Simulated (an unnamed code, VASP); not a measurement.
**Pt: VASP beside the unnamed code**

The input INCAR:

```
SYSTEM = Pt
  ALGO = Fast
  EDIFF = 1E-6
  ENCUT = 520
  GGA = PE
  ISIF = 2
  ISMEAR = 0
  LASPH = .TRUE.
  LCHARG = .TRUE.
  LELF = .TRUE.
  LREAL = .FALSE.
  LVHAR = .TRUE.
  LWAVE = .FALSE.
  NBANDS = 11
  NELM = 60
  PREC = Accurate
  SIGMA = 0.15
```

The input KPOINTS:

```
k-points
0
G
  20 20 20
  0 0 0
```

File POSCAR:

```
Pt
1.0
    0.1984964712      2.0246640057      2.0246640057
    2.0246640057      0.1984964712      2.0246640057
    2.0246640057      2.0246640057      0.1984964712
Pt
1
Direct
    0.0000000000      0.0000000000      0.0000000000
```

Input for the unnamed code:

```yaml
crystal:
  lattice:
    - [0.1984964712, 2.0246640057, 2.0246640057]
    - [2.0246640057, 0.1984964712, 2.0246640057]
    - [2.0246640057, 2.0246640057, 0.1984964712]
  atoms:
    - { symbol: Pt, position: [0.0, 0.0, 0.0] }
basis:
  ecutwfc: 420
kpoints:
  mp_grid: { grid: [20, 20, 20] }
hamiltonian:
  xc: pbe
  pseudopotentials: { kind: paw, paw: { folder: soft_1 } }
scf:
  occupations: { method: gaussian, width: 0.15 }
output:
  forces: true
  stress: true
  eigenvalues: true
```

Change from the starting cell: equal engineering shear yz, xz and xy +0.1000, equal normal strain along x, y and z -0.0300.

Alike in both runs: task single point; functional PBE; k mesh 20 × 20 × 20; occupations gaussian, width 0.15 eV; no spin polarisation.

|  | VASP | unnamed code |
| --- | --- | --- |
| version | VASP 6.6.1 | unnamed code |
| potentials or method | VASP PAW PBE potentials, release 64 (Pt) | scalar-relativistic, plane waves, PAW |
| plane-wave cutoff (eV) | 520 | 420 |
| valence electrons in the cell | 10 | 18 |

|  | VASP | unnamed code | unnamed code less VASP |
| --- | --- | --- | --- |
| gap on the k mesh at the Fermi level (eV) | none | none | - |
| pressure (GPa) | 41.3 | 41.9 | +0.60 |
| traceless stress, the component that is largest in VASP (GPa) | -15.73 | -15.79 | -0.066 |

A gap of «none» marks a metal or a gap that the smearing closes. Both programs put the cell under a high pressure, so it lies far from rest at this level. VASP's potentials hold 10 valence electrons a cell and the unnamed code's 18, so a difference there can come from the potentials and not from the codes.

Spin-orbit coupling is off throughout.

Run times:

- unnamed code: 15 s of wall time on 1 thread of an Arm Neoverse N1, started by `dft run input.yaml --threads 1 --pin off --max-ram 2048MiB --backend cpu --events-out ev --progress --plain --runs-dir out`.

Each time is that of a single run on a shared host, so it is rough. A run may also have computed things that aren't shown. The unnamed code was a development build.
